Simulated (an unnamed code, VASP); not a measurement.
TiSn3O8: VASP beside the unnamed code

```
Ti Sn O
1.0
    -3.17729    3.37850    3.38379
     3.17729   -3.37850    3.38379
     3.17729    3.37850   -3.38379
Ti Sn O
1 3 8
Direct
  0.00000 0.00000 0.00000
  0.00000 0.50000 0.50000
  0.50000 0.24881 0.74881
  0.50000 0.75119 0.25119
  0.70025 0.00000 0.70025
  0.69602 0.50000 0.19602
  0.18945 0.95167 0.76222
  0.18945 0.42723 0.23778
  0.29975 0.00000 0.29975
  0.30398 0.50000 0.80398
  0.81055 0.57277 0.76222
  0.81055 0.04833 0.23778
```

Alike in both runs: functional PBE; k mesh 6 × 6 × 6; no spin polarisation.

The unnamed code relaxed the structure, and its values are those at the end. VASP's run is a single point on that final structure, the one shown.

```csv
,VASP,unnamed code
version,VASP 6.6.1,unnamed code
potentials or method,"VASP PAW PBE potentials, release 64 (Ti_sv, Sn_d, O)","scalar-relativistic, plane waves, PAW"
plane-wave cutoff (eV),600,420
occupations,"gaussian, width 0.01 eV",fixed
valence electrons in the cell,102,102
```

|  | VASP | unnamed code | unnamed code less VASP |
| --- | --- | --- | --- |
| gap on the k mesh at the Fermi level (eV) | 1.71 | 1.72 | +0.012 |
| least direct gap on the mesh (eV) | 1.71 | 1.72 | +0.012 |
| pressure (GPa) | 0.4 | 0.0 | -0.42 |
| rms of the force components (eV/Å) | 0.008 | 0.000 | -0.0079 |

Cost of the runs:

|  | VASP | unnamed code |
| --- | --- | --- |
| wall time | not given | 75 s |
| run on | 1 core | 4 threads |
| processor | Intel Xeon 8259CL | Intel Xeon at 2.5 GHz (Skylake/Cascade Lake) |
| launch command | `mpirun -np 1 vasp_std > vasp.out` | `dft run input.yaml --threads 4 --pin off --max-ram 8192MiB --backend cpu --events-out ev --progress --plain --runs-dir out` |

Each run was timed once on a shared host, so it is rough. The unnamed code's time covers its whole relaxation, of 6 steps. The unnamed code was a development build.
